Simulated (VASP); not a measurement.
# HC6 in VASP: single point with PBEsol

Aim: the single point of HC6 with PBEsol.

All numbers are computed with VASP 6.6.1; they aren't measurements. Logs are shortened: lines on timing, memory, paths and dates and some standing lists are left out, and cuts for length are marked.

### 1 The cell of the first run

The cell holds a slab with vacuum, 14 atoms: a = 2.513 Å, b = 2.513 Å, c = 26.272 Å, α = 90.00°, β = 90.00°, γ = 120.00°.

### 2 Single point, PBEsol

The input, INCAR:

```
  PREC = Accurate
  ENCUT = 520
  EDIFF = 1E-7
  ISMEAR = -1
  SIGMA = 0.05
  LREAL = F
  LASPH = T
  NELM = 60
  ALGO = Normal
  ISIF = 2
  LWAVE = F
  LCHARG = F
  GGA = PS
  NBANDS = 38
```

The input, KPOINTS:

```
Automatic mesh
0
Gamma
  6 6 1
```

The input, POSCAR:

```
HC6
1.0
    1.7769010000     -1.7769010000      0.0000000000
    0.0000000000      1.7769010000     -1.7769010000
   15.1680840000     15.1680840000     15.1680840000
C H
12 2
Direct
    0.9981660000      0.0001350000      0.7039380000
    0.9984660000      0.0012470000      0.4704490000
    0.9978310000      0.0019490000      0.2956010000
    0.9981070000      0.0012980000      0.5290400000
    0.3311590000      0.6685840000      0.3140290000
    0.3312990000      0.6677130000      0.5485380000
    0.3312170000      0.6686980000      0.3728840000
    0.3316140000      0.6676580000      0.6071530000
    0.6647090000      0.3352580000      0.3923570000
    0.6649290000      0.3341260000      0.6266150000
    0.6653130000      0.3349650000      0.4509530000
    0.6648440000      0.3334410000      0.6854870000
    0.9983380000      0.0000620000      0.7463450000
    0.9986290000      0.0029060000      0.2531890000
```

Potentials or basis: VASP PAW PBE potentials, release 64 (C, H).

Launch:

```sh
$ cat potpaw_PBE.64/C/POTCAR potpaw_PBE.64/H/POTCAR > POTCAR
$ mpirun -np 1 vasp_std > vasp.out
```

OUTCAR:

```text
PREC = Accurate
   ENCUT = 520
   EDIFF = 1E-7
   ISMEAR = -1
   LREAL = F
   LASPH = T
   NELM = 60
   ISIF = 2
   GGA = PS

 ion  position               nearest neighbor table
   1  0.998  0.000  0.704-  13 1.11  12 1.53  12 1.53  12 1.53
   2  0.998  0.001  0.470-  11 1.54  11 1.54  11 1.54   4 1.54
   3  0.998  0.002  0.296-  14 1.11   5 1.53   5 1.53   5 1.53
   4  0.998  0.001  0.529-   6 1.54   6 1.54   6 1.54   2 1.54
   5  0.331  0.669  0.314-   3 1.53   3 1.53   3 1.53   7 1.55
   6  0.331  0.668  0.549-   4 1.54   4 1.54   4 1.54   8 1.54
   7  0.331  0.669  0.373-   9 1.54   9 1.54   9 1.54   5 1.55
   8  0.332  0.668  0.607-  10 1.54  10 1.54  10 1.54   6 1.54
   9  0.665  0.335  0.392-   7 1.54   7 1.54   7 1.54  11 1.54
  10  0.665  0.334  0.627-   8 1.54   8 1.54   8 1.54  12 1.55
  11  0.665  0.335  0.451-   2 1.54   2 1.54   2 1.54   9 1.54
  12  0.665  0.333  0.685-   1 1.53   1 1.53   1 1.53  10 1.55
  13  0.998  0.000  0.746-   1 1.11
  14  0.999  0.003  0.253-   3 1.11

  LATTYP: Found a hexagonal cell.
 ALAT       =     2.5129174932
 C/A-ratio  =    10.4547372576

  Lattice vectors:

 A1 = (   1.7769010000,  -1.7769010000,   0.0000000000)
 A2 = (   0.0000000000,   1.7769010000,  -1.7769010000)
 A3 = (  15.1680840000,  15.1680840000,  15.1680840000)

Analysis of symmetry for initial positions (statically):
=====================================================================
 Subroutine PRICEL returns:
 Original cell was already a primitive cell.

 Routine SETGRP: Setting up the symmetry group for a
 hexagonal supercell.

 Subroutine GETGRP returns: Found  1 space group operations
 (whereof  1 operations were pure point group operations)
 out of a pool of 24 trial point group operations.

The static configuration has the point symmetry C_1 .

Analysis of symmetry for dynamics (positions and initial velocities):
=====================================================================
 Subroutine PRICEL returns:
 Original cell was already a primitive cell.

 Routine SETGRP: Setting up the symmetry group for a
 hexagonal supercell.

 Subroutine GETGRP returns: Found  1 space group operations
 (whereof  1 operations were pure point group operations)
 out of a pool of 24 trial point group operations.

[... 129 lines left out ...]
   PSTRESS=    0.0 pullay stress
   NELECT =      50.0000    total number of electrons
   NUPDOWN=      -1.0000    fix difference up-down
   EMIN   =  10.00;   EMAX   =-10.00  energy-range for DOS
   EFERMI =   0.00;   METHOD = LEGACY
   ISMEAR =    -1;   SIGMA  =   0.05  broadening in eV -4-tet -1-fermi 0-gaus
   EFERMI_NEDOS =   21; number of points for ismear=-14 and -15
   IALGO  =     38    algorithm
   IMIX   =      4    mixing-type and parameters
     AMIX     =   0.40;   BMIX     =  1.00
     AMIX_MAG =   1.60;   BMIX_MAG =  1.00
  volume/ion in A,a.u.               =      10.26        69.25
  Fermi-wavevector in a.u.,A,eV,Ry     =   1.151521  2.176060 18.041347  1.326002
  Thomas-Fermi vector in A             =   2.288179
   LORBIT       =      0    0 simple, 1 ext, 2 COOP (PROOUT), +10 PAW based schemes
   GGA     = PS    functional components
   LHFCALC =     F    Hartree Fock is set to
   AEXX    =    0.0000 exact exchange contribution
   IVDW    =     0    specifies the selected vdW correction
   LEPSILON=     F    determine dielectric tensor
   LRPA    =     F    only Hartree local field effects (RPA)
 non-spin polarized calculation
  energy-cutoff  :      520.00
  volume of cell :      143.67
 maximum number of plane-waves:      3913
   NGX =  9   NGY =  9   NGZ = 97

 number of electron      50.0000001 magnetization

 Free energy of the ion-electron system (eV)
  ---------------------------------------------------
  ext. energy  EPLUGINS =         0.00000000
  ---------------------------------------------------
  free energy    TOTEN  =      -122.61514200 eV

  energy without entropy =     -122.61514200  energy(sigma->0) =     -122.61514200

 E-fermi :   3.9767     XC(G=0):  -7.3755

 val. band max:        2.8482931821   @ k =   0.0000   0.0000   0.0000
 cond. band min:       5.6147548200   @ k =   0.0000   0.0000   0.0000
 fundamental gap:      2.7664616379
 Fermi energy:         3.9766762378

 k-point     1 :       0.0000    0.0000    0.0000
  band No.  band energies     occupation
      1     -18.4544      2.00000
      2     -17.9753      2.00000
      3     -17.1974      2.00000
      4     -16.1315      2.00000
      5     -14.8280      2.00000
      6     -13.4608      2.00000
[... 789 lines left out ...]
     36      14.0341      0.00000
     37      14.0422      0.00000
 [bands above 37 left out]

------------------------ aborting loop because EDIFF is reached ----------------------------------------

  FORCE on cell =-STRESS in cart. coord.  units (eV):
  Direction    XX          YY          ZZ          XY          YZ          ZX
  --------------------------------------------------------------------------------------
  -------------------------------------------------------------------------------------
  Total        0.5851368      0.6614339      0.5147726     -0.0759086     -0.1251409     -0.1726957
  in kB        6.5251355      7.3759604      5.7404711     -0.8464928     -1.3955049     -1.9258113
  external PRESSURE =       6.5471890 kB  Pullay stress =       0.0000000 kB

 VOLUME and BASIS-vectors are now :
 -----------------------------------------------------------------------------
  energy-cutoff  :      520.00
  volume of cell :      143.67
      direct lattice vectors                 reciprocal lattice vectors
     1.776901000 -1.776901000  0.000000000     0.375185037 -0.187592518 -0.187592518
     0.000000000  1.776901000 -1.776901000     0.187592518  0.187592518 -0.375185037
    15.168084000 15.168084000 15.168084000     0.021975968  0.021975968  0.021975968

 POSITION                                       TOTAL-FORCE (eV/Angst)
 -----------------------------------------------------------------------------------
     12.45103      8.90399     10.67715        -0.004072     -0.009356     -0.003754
      8.90999      5.36385      7.13359         0.013011      0.022755     -0.014106
      6.25675      2.71412      4.48024        -0.004453     -0.009082     -0.012579
      9.79806      6.25329      8.02222        -0.008431     -0.014033      0.008676
      5.35166      5.36279      3.57521         0.010695      0.008152      0.003799
      8.90896      8.91804      7.13381         0.020027      0.008297     -0.003254
      6.24448      6.25561      4.46773         0.006987     -0.017286      0.003703
      9.79859      9.80646      8.02299        -0.011230     -0.012464      0.002910
      7.13243      5.36590      5.35558        -0.003566      0.001716     -0.002954
     10.68606      8.91674      8.91084         0.011951      0.013916      0.009850
      8.02229      6.25310      6.24489        -0.022899     -0.004161      0.012538
     11.57889      9.80865      9.80503        -0.001356      0.008992     -0.012481
     13.09457      9.54679     11.32051         0.018443      0.022601      0.018310
      5.61486      2.07109      3.83523        -0.025107     -0.020048     -0.010659
 -----------------------------------------------------------------------------------
    total drift:                                0.000167      0.000040      0.000175

  FREE ENERGIE OF THE ION-ELECTRON SYSTEM (eV)
  ---------------------------------------------------
  free  energy   TOTEN  =      -122.6151419967 eV

  energy  without entropy=     -122.6151419967  energy(sigma->0) =     -122.61514200
```

OSZICAR:

```text
N       E                     dE             d eps       ncg     rms          rms(c)
DAV:   1     0.259900444925E+03    0.25990E+03   -0.24497E+04  1528   0.119E+03
DAV:   2    -0.103555006055E+03   -0.36346E+03   -0.34496E+03  2084   0.274E+02
DAV:   3    -0.127448123044E+03   -0.23893E+02   -0.23649E+02  1800   0.682E+01
[... 16 lines left out ...]
DAV:  20    -0.122615135604E+03   -0.99612E-05   -0.38415E-07  1518   0.190E-03    0.424E-04
DAV:  21    -0.122615140404E+03   -0.47998E-05   -0.23954E-07  1468   0.134E-03    0.145E-04
DAV:  22    -0.122615141765E+03   -0.13615E-05   -0.58723E-08  1310   0.591E-04    0.629E-05
DAV:  23    -0.122615141982E+03   -0.21633E-06   -0.85872E-09  1352   0.243E-04    0.405E-05
DAV:  24    -0.122615141997E+03   -0.15047E-07   -0.14105E-09  1344   0.139E-04
   1 F= -.12261514E+03 E0= -.12261514E+03  d E =-.189603E-10
```

stdout:

```text
POSCAR found type information on POSCAR C H
 POSCAR found :  2 types and      14 ions
 scaLAPACK will be used
 -----------------------------------------------------------------------------
|                                                                             |
|                                                                             |
|     You enforced a specific xc type in the INCAR file but a different       |
|     I HOPE YOU KNOW WHAT YOU ARE DOING!                                     |
|                                                                             |
 -----------------------------------------------------------------------------

 LDA part: xc-table for (Slater+PW92), standard interpolation
 POSCAR, INCAR and KPOINTS ok, starting setup
 FFT: planning ... GRIDC
 FFT: planning ... GRID_SOFT
 FFT: planning ... GRID
 WAVECAR not read
 entering main loop
```

Wall time 3.4 min (1 thread of Intel Xeon Platinum 8259CL at 2.50GHz (Skylake/Cascade Lake), shared host); peak memory 0.28 GiB.

Results:

```yaml
Free_energy: -122.6151 eV
Largest_force: 0.034 eV/Å
Band_gap_on_the_k_mesh: 2.77 eV
```

Forces in eV/Å, atoms in the order of the input:
```
C   -0.004 -0.009 -0.004
C    0.013  0.023 -0.014
C   -0.004 -0.009 -0.013
C   -0.008 -0.014  0.009
C    0.011  0.008  0.004
C    0.020  0.008 -0.003
C    0.007 -0.017  0.004
C   -0.011 -0.012  0.003
C   -0.004  0.002 -0.003
C    0.012  0.014  0.010
C   -0.023 -0.004  0.013
C   -0.001  0.009 -0.012
H    0.018  0.023  0.018
H   -0.025 -0.020 -0.011
```

Caveat: the k points lie up to 0.48 Å⁻¹ apart; there is no dipole correction, which matters where the two faces differ; the PAW data sets were made with another functional, which shifts forces and pressure a little.
